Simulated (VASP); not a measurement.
# C in VASP: notebook

Runs on C. Level: PBE-based screened hybrid with 25 % exact exchange. Tasks: single point.

All numbers are computed with VASP 6.6.1; they aren't measurements. Logs are shortened: lines on timing, memory, paths and dates and some standing lists are left out, and cuts for length are marked.

### 1 The cell of the first run

The cell holds a slab with vacuum, 4 atoms: a = 2.456 Å, b = 2.456 Å, c = 24.134 Å, α = 90.00°, β = 90.00°, γ = 120.00°.

### 2 Single point, PBE-based screened hybrid with 25 % exact exchange

POSCAR

```
C
1.0
    2.4562275060      0.0000000000      0.0000000000
   -1.2281137530      2.1271554177      0.0000000000
    0.0000000000      0.0000000000     24.1339601687
C
4
Direct
    0.6666666667      0.3333333333      0.5704754400
    0.3333333333      0.6666666667      0.4295245600
    0.0000000000      0.0000000000      0.4295312300
    0.0000000000      0.0000000000      0.5704687700
```

INCAR.step1

```
SYSTEM = C
PREC = Accurate
ENCUT = 520
EDIFF = 1E-5
ISMEAR = -1
SIGMA = 0.05
LREAL = .False.
LASPH = .True.
NELM = 80
ALGO = Normal
ISIF = 2
LWAVE = .True.
LCHARG = .False.
GGA = PE
NBANDS = 16
```

INCAR.step2

```
SYSTEM = C
PREC = Accurate
ENCUT = 520
EDIFF = 1E-7
ISMEAR = -1
SIGMA = 0.05
LREAL = .False.
LASPH = .True.
NELM = 80
ALGO = Normal
ISIF = 2
LWAVE = .False.
LCHARG = .False.
GGA = PE
LHFCALC = .True.
AEXX = 0.25
HFSCREEN = 0.2
PRECFOCK = Normal
ISTART = 1
NBANDS = 16
```

KPOINTS

```
regular mesh
0
Gamma
  6 6 1
  0 0 0
```

Potentials or basis: VASP PAW PBE potentials, release 64 (C).

The run is started by

```
> cat potpaw_PBE.64/C/POTCAR > POTCAR
> cp INCAR.step1 INCAR
> mpirun -np 1 vasp_std > vasp.out
> cp INCAR.step2 INCAR
> mpirun -np 1 vasp_std > vasp.out
```

OUTCAR:

```text
SYSTEM = C
   PREC = Accurate
   ENCUT = 520
   EDIFF = 1E-7
   ISMEAR = -1
   LREAL = .False.
   LASPH = .True.
   NELM = 80
   ISIF = 2
   GGA = PE
   LHFCALC = .True.
   AEXX = 0.25
   HFSCREEN = 0.2
   PRECFOCK = Normal
   ISTART = 1

 ion  position               nearest neighbor table
   1  0.667  0.333  0.570-   4 1.42   4 1.42   4 1.42
   2  0.333  0.667  0.430-   3 1.42   3 1.42   3 1.42
   3  0.000  0.000  0.430-   2 1.42   2 1.42   2 1.42
   4  0.000  0.000  0.570-   1 1.42   1 1.42   1 1.42

  LATTYP: Found a hexagonal cell.
 ALAT       =     2.4562275060
 C/A-ratio  =     9.8256208392

  Lattice vectors:

 A1 = (   2.4562275060,   0.0000000000,   0.0000000000)
 A2 = (  -1.2281137530,   2.1271554177,   0.0000000000)
 A3 = (   0.0000000000,   0.0000000000,  24.1339601687)

Analysis of symmetry for initial positions (statically):
=====================================================================
 Subroutine PRICEL returns:
 Original cell was already a primitive cell.

 Routine SETGRP: Setting up the symmetry group for a
 hexagonal supercell.

 Subroutine GETGRP returns: Found 12 space group operations
 (whereof 12 operations were pure point group operations)
 out of a pool of 24 trial point group operations.

The static configuration has the point symmetry D_3d.

Analysis of symmetry for dynamics (positions and initial velocities):
=====================================================================
 Subroutine PRICEL returns:
 Original cell was already a primitive cell.

 Routine SETGRP: Setting up the symmetry group for a
 hexagonal supercell.

 Subroutine GETGRP returns: Found 12 space group operations
 (whereof 12 operations were pure point group operations)
 out of a pool of 24 trial point group operations.

The dynamic configuration has the point symmetry D_3d.

 Subroutine INISYM returns: Found 12 space group operations
 (whereof 12 operations are pure point group operations),
 and found     1 'primitive' translations

----------------------------------------------------------------------------------------

                                     Primitive cell

  volume of cell :     126.0946

  direct lattice vectors                    reciprocal lattice vectors
     2.456227506  0.000000000  0.000000000     0.407128410  0.235055697  0.000000000
    -1.228113753  2.127155418  0.000000000     0.000000000  0.470111395  0.000000000
     0.000000000  0.000000000 24.133960169     0.000000000  0.000000000  0.041435388

  length of vectors
     2.456227506  2.456227506 24.133960169     0.470111395  0.470111395  0.041435388

  position of ions in fractional coordinates (direct lattice)
     0.666666667  0.333333333  0.570475440
     0.333333333  0.666666667  0.429524560
     0.000000000  0.000000000  0.429531230
     0.000000000  0.000000000  0.570468770

  ion indices of the primitive-cell ions
   primitive index   ion index
                 1           1
                 2           2
                 3           3
                 4           4

----------------------------------------------------------------------------------------

 KPOINTS: regular mesh

Automatic generation of k-mesh.
 Grid dimensions read from file:
 generate k-points for:    6    6    1

 Generating k-lattice:

  Cartesian coordinates                     Fractional coordinates (reciprocal lattice)
     0.067854735  0.039175950  0.000000000     0.166666667  0.000000000  0.000000000
     0.000000000  0.078351899  0.000000000     0.000000000  0.166666667  0.000000000
     0.000000000  0.000000000  0.041435388     0.000000000  0.000000000  1.000000000

  Length of vectors
     0.078351899  0.078351899  0.041435388

  Shift w.r.t. Gamma in fractional coordinates (k-lattice)
     0.000000000  0.000000000  0.000000000

 Subroutine IBZKPT returns following result:
 ===========================================

 Found      7 irreducible k-points:

 Following reciprocal coordinates:
            Coordinates               Weight
  0.000000  0.000000  0.000000      1.000000
  0.166667 -0.000000  0.000000      6.000000
  0.333333 -0.000000  0.000000      6.000000
  0.500000 -0.000000  0.000000      3.000000
  0.166667  0.166667  0.000000      6.000000
  0.333333  0.166667  0.000000     12.000000
  0.333333  0.333333  0.000000      2.000000
   k-points           NKPTS =      7   k-points in BZ     NKDIM =     36   number of bands    NBANDS=     16
   number of dos      NEDOS =    301   number of ions     NIONS =      4
   total plane-waves  NPLWV =  58320
   dimension x,y,z NGX =    18 NGY =   18 NGZ =  180
   dimension x,y,z NGXF=    36 NGYF=   36 NGZF=  360
   ions per type =               4
   NGX,Y,Z   is equivalent  to a cutoff of  12.18, 12.18, 12.40 a.u.
   NGXF,Y,Z  is equivalent  to a cutoff of  24.37, 24.37, 24.80 a.u.
 SYSTEM =  C
   PREC   = accura    normal or accurate (medium, high low for compatibility)
   ISTART =      1    job   : 0-new  1-cont  2-samecut
   ICHARG =      0    charge: 1-file 2-atom 10-const
   ISPIN  =      1    spin polarized calculation?
   LNONCOLLINEAR =      F non collinear calculations
   LSORBIT =      F    spin-orbit coupling
   LASPH  =      T    aspherical Exc in radial PAW
   ENCUT  =  520.0 eV  38.22 Ry    6.18 a.u.   4.57  4.57 44.87*2*pi/ulx,y,z
   NELM   =     80;   NELMIN=  2; NELMDL=  0     # of ELM steps
   EDIFF  = 0.1E-06   stopping-criterion for ELM
   LREAL  =      F    real-space projection
   EDIFFG = 0.1E-05   stopping-criterion for IOM
   NSW    =      0    number of steps for IOM
   IBRION =     -1    ionic relax: 0-MD 1-quasi-New 2-CG
   NFREE  =      0    steps in history (QN), initial steepest desc. (CG)
   ISIF   =      2    stress and relaxation
   ISYM   =      3    0-nonsym 1-usesym 2-fastsym
   POTIM  = 0.5000    time-step for ionic-motion
   TEBEG  =    0.0;   TEEND  =   0.0 temperature during run
   PSTRESS=    0.0 pullay stress
   NELECT =      16.0000    total number of electrons
   NUPDOWN=      -1.0000    fix difference up-down
   EMIN   =  10.00;   EMAX   =-10.00  energy-range for DOS
   EFERMI =   0.00;   METHOD = LEGACY
   ISMEAR =    -1;   SIGMA  =   0.05  broadening in eV -4-tet -1-fermi 0-gaus
   EFERMI_NEDOS =   21; number of points for ismear=-14 and -15
   IALGO  =     38    algorithm
   IMIX   =      1    mixing-type and parameters
     AMIX     =   0.40;   BMIX     =  1.00
     AMIX_MAG =   1.60;   BMIX_MAG =  1.00
  volume/ion in A,a.u.               =      31.52       212.73
  Fermi-wavevector in a.u.,A,eV,Ry     =   0.822652  1.554586  9.207823  0.676756
  Thomas-Fermi vector in A             =   1.934024
   LORBIT       =      0    0 simple, 1 ext, 2 COOP (PROOUT), +10 PAW based schemes
   GGA     = PE    functional components
   LHFCALC =     T    Hartree Fock is set to
   PRECFOCK=normal    Normal, Fast or Accurate (Low or Medium for compatibility)
   ENCUT4O =  -1.0   cutoff for four orbital integrals eV
   NKREDX  =     1    reduce k-point grid by
   NKREDY  =     1    reduce k-point grid by
   NKREDZ  =     1    reduce k-point grid by
   AEXX    =    0.2500 exact exchange contribution
   HFSCREEN=    0.2000 screening length (either q_TF or 0.3 A-1)
   HFSCREENC=   0.2000 screening length for correlation (either q_TF or 0.3 A-1)
   ENCUTFOCK=  -1.0 apply spherical cutoff to Coloumb kernel
   IVDW    =     0    specifies the selected vdW correction
   LEPSILON=     F    determine dielectric tensor
   LRPA    =     F    only Hartree local field effects (RPA)
 non-spin polarized calculation
  energy-cutoff  :      520.00
  volume of cell :      126.09
 maximum number of plane-waves:      3452
  NGX = 14; NGY = 14; NGZ =140

 number of electron      15.9999996 magnetization

 Free energy of the ion-electron system (eV)
  ---------------------------------------------------
  ext. energy  EPLUGINS =         0.00000000
  ---------------------------------------------------
  free energy    TOTEN  =       -42.30437132 eV

  energy without entropy =      -42.29663197  energy(sigma->0) =      -42.30050165

 E-fermi :  -1.7973     XC(G=0):  -2.6694

 val. band max:       -1.7973045339   @ k =   0.3333   0.3333   0.0000
 cond. band min:      -1.3867310176   @ k =   0.3333   0.3333   0.0000
 fundamental gap:      0.4105735163
 Fermi energy:        -1.7972859410

 k-point     1 :       0.0000    0.0000    0.0000
  band No.  band energies     occupation
      1     -24.0370      2.00000
      2     -23.8948      2.00000
      3     -11.2314      2.00000
      4     -10.2396      2.00000
      5      -5.8165      2.00000
      6      -5.8165      2.00000
[... 8 lines left out ...]
     15       5.3195      0.00000
     16       7.1977      0.00000

 k-point     2 :       0.1667   -0.0000    0.0000
  band No.  band energies     occupation
      1     -23.3152      2.00000
      2     -23.1787      2.00000
      3     -10.3378      2.00000
      4      -9.3692      2.00000
      5      -8.3252      2.00000
      6      -8.2952      2.00000
[... 8 lines left out ...]
     15       6.2016      0.00000
     16       7.4586      0.00000

 k-point     3 :       0.3333   -0.0000    0.0000
  band No.  band energies     occupation
      1     -21.1847      2.00000
      2     -21.0649      2.00000
      3     -13.0836      2.00000
      4     -13.0208      2.00000
      5      -8.8244      2.00000
      6      -8.7998      2.00000
[... 8 lines left out ...]
     15       6.9017      0.00000
     16       7.0968      0.00000

 k-point     4 :       0.5000   -0.0000    0.0000
  band No.  band energies     occupation
      1     -18.2553      2.00000
      2     -18.2014      2.00000
      3     -17.0175      2.00000
      4     -16.9784      2.00000
      5      -9.5246      2.00000
      6      -9.4986      2.00000
[... 8 lines left out ...]
     15      10.2922      0.00000
     16      10.3200      0.00000

 k-point     5 :       0.1667    0.1667    0.0000
  band No.  band energies     occupation
      1     -21.8887      2.00000
      2     -21.7634      2.00000
      3     -11.0201      2.00000
      4     -10.9940      2.00000
      5      -9.4906      2.00000
      6      -9.4722      2.00000
[... 8 lines left out ...]
     15       6.5787      0.00000
     16       7.8623      0.00000

 k-point     6 :       0.3333    0.1667    0.0000
  band No.  band energies     occupation
      1     -19.1453      2.00000
      2     -19.0428      2.00000
      3     -15.0465      2.00000
      4     -14.9775      2.00000
      5     -11.3038      2.00000
      6     -11.2617      2.00000
[... 8 lines left out ...]
     15       9.4162      0.00000
     16       9.7710      0.00000

 k-point     7 :       0.3333    0.3333    0.0000
  band No.  band energies     occupation
      1     -16.4049      2.00000
      2     -16.3566      2.00000
      3     -16.3566      2.00000
      4     -16.3129      2.00000
      5     -14.0022      2.00000
      6     -14.0022      2.00000
[... 8 lines left out ...]
     15      11.9045      0.00000
     16      12.7145      0.00000

------------------------ aborting loop because EDIFF is reached ----------------------------------------

  FORCE on cell =-STRESS in cart. coord.  units (eV):
  Direction    XX          YY          ZZ          XY          YZ          ZX
  --------------------------------------------------------------------------------------
  -------------------------------------------------------------------------------------
  Total       -0.4342552     -0.4342552      0.0917068      0.0000000      0.0000000     -0.0000000
  in kB       -5.5177137     -5.5177137      1.1652415      0.0000000      0.0000000     -0.0000000
  external PRESSURE =      -3.2900620 kB  Pullay stress =       0.0000000 kB

 VOLUME and BASIS-vectors are now :
 -----------------------------------------------------------------------------
  energy-cutoff  :      520.00
  volume of cell :      126.09
      direct lattice vectors                 reciprocal lattice vectors
     2.456227506  0.000000000  0.000000000     0.407128410  0.235055697  0.000000000
    -1.228113753  2.127155418  0.000000000     0.000000000  0.470111395  0.000000000
     0.000000000  0.000000000 24.133960169     0.000000000  0.000000000  0.041435388

 POSITION                                       TOTAL-FORCE (eV/Angst)
 -----------------------------------------------------------------------------------
      1.22811      0.70905     13.76783         0.000000      0.000000      0.055210
     -0.00000      1.41810     10.36613        -0.000000     -0.000000     -0.055210
      0.00000      0.00000     10.36629         0.000000      0.000000      0.020362
      0.00000      0.00000     13.76767        -0.000000     -0.000000     -0.020362
 -----------------------------------------------------------------------------------
    total drift:                               -0.000000      0.000000      0.000000

  FREE ENERGIE OF THE ION-ELECTRON SYSTEM (eV)
  ---------------------------------------------------
  free  energy   TOTEN  =       -42.3043713216 eV

  energy  without entropy=      -42.2966319746  energy(sigma->0) =      -42.30050165
```

It took 23 min on 1 thread of Intel Xeon Platinum 8375C at 2.90GHz (Ice Lake), shared host; peak memory 0.32 GiB.

What came out:

```yaml
Free_energy: -42.3044 eV
Largest_force: 0.055 eV/Å
Band_gap_on_the_k_mesh: zero (filled and empty bands touch)
```

Forces on the atoms (eV/Å):
```
C    0.000  0.000  0.055
C    0.000  0.000 -0.055
C    0.000  0.000  0.020
C    0.000  0.000 -0.020
```

Levels at points of the mesh, in eV from the Fermi level:
```
           k point  band 5  band 6  band 7  band 8  band 9  band 10  band 11  band 12
(0.00, 0.00, 0.00)   -4.02   -4.02   -4.01   -4.01    3.66     4.01     4.51     5.22
(0.50, 0.00, 0.00)   -7.73   -7.70   -3.12   -2.74    1.93     2.30     8.19     8.38
```

Caveat: the k points lie up to 0.49 Å⁻¹ apart; there is no dipole correction, which matters where the two faces differ; the PAW data sets were made with another functional, which shifts forces and pressure a little.

### 3 Single point, PBE-based screened hybrid with 25 % exact exchange

POSCAR is that of step 2.

INCAR.step1

```
SYSTEM = C
PREC = Accurate ; ENCUT = 520
EDIFF = 1E-5 ; ISMEAR = -1
SIGMA = 0.05 ; LREAL = .FALSE.
LASPH = .TRUE. ; NELM = 60
ALGO = Normal ; ISIF = 2
LWAVE = .TRUE. ; LCHARG = .FALSE.
NBANDS = 16 ; GGA = PE
```

INCAR.step2

```
SYSTEM = C
PREC = Accurate ; ENCUT = 520
EDIFF = 1E-6 ; ISMEAR = -1
SIGMA = 0.05 ; LREAL = .FALSE.
LASPH = .TRUE. ; NELM = 60
ALGO = Normal ; ISIF = 2
LWAVE = .FALSE. ; LCHARG = .FALSE.
GGA = PE ; LHFCALC = .TRUE.
AEXX = 0.25 ; HFSCREEN = 0.3
PRECFOCK = Normal ; NBANDS = 16
ISTART = 1
```

KPOINTS

```
regular mesh
0
G
  6 6 1
  0 0 0
```

Potentials or basis: VASP PAW PBE potentials, release 64 (C).

The run is started by

```
> cat potpaw_PBE.64/C/POTCAR > POTCAR
> cp INCAR.step1 INCAR
> mpirun -np 1 vasp_std > vasp.out
> cp INCAR.step2 INCAR
> mpirun -np 1 vasp_std > vasp.out
```

It took 14 min on 1 thread of Intel Xeon Platinum 8375C at 2.90GHz (Ice Lake), shared host; peak memory 0.32 GiB.

Results (log left out):

- Free energy: -41.4155 eV
- Largest force: 0.056 eV/Å
- Band gap on the k mesh: zero (filled and empty bands touch)

Forces on the atoms (eV/Å):
```
C    0.000  0.000  0.056
C    0.000  0.000 -0.056
C    0.000  0.000  0.018
C    0.000  0.000 -0.018
```

Levels at points of the mesh, in eV from the Fermi level:
```tsv
k point	band 4	band 5	band 6	band 7	band 8	band 9	band 10	band 11	band 12	band 13
(0.00, 0.00, 0.00)	-8.25	-3.87	-3.87	-3.86	-3.86	3.59	3.97	4.49	5.18	5.66
(0.50, 0.00, 0.00)	-14.98	-7.56	-7.53	-2.98	-2.61	1.81	2.18	8.03	8.23	11.53
```

Caveat: the k points lie up to 0.49 Å⁻¹ apart; there is no dipole correction, which matters where the two faces differ; the PAW data sets were made with another functional, which shifts forces and pressure a little.

The gap in the log of VASP goes by the Fermi energy; the results here count the filled bands.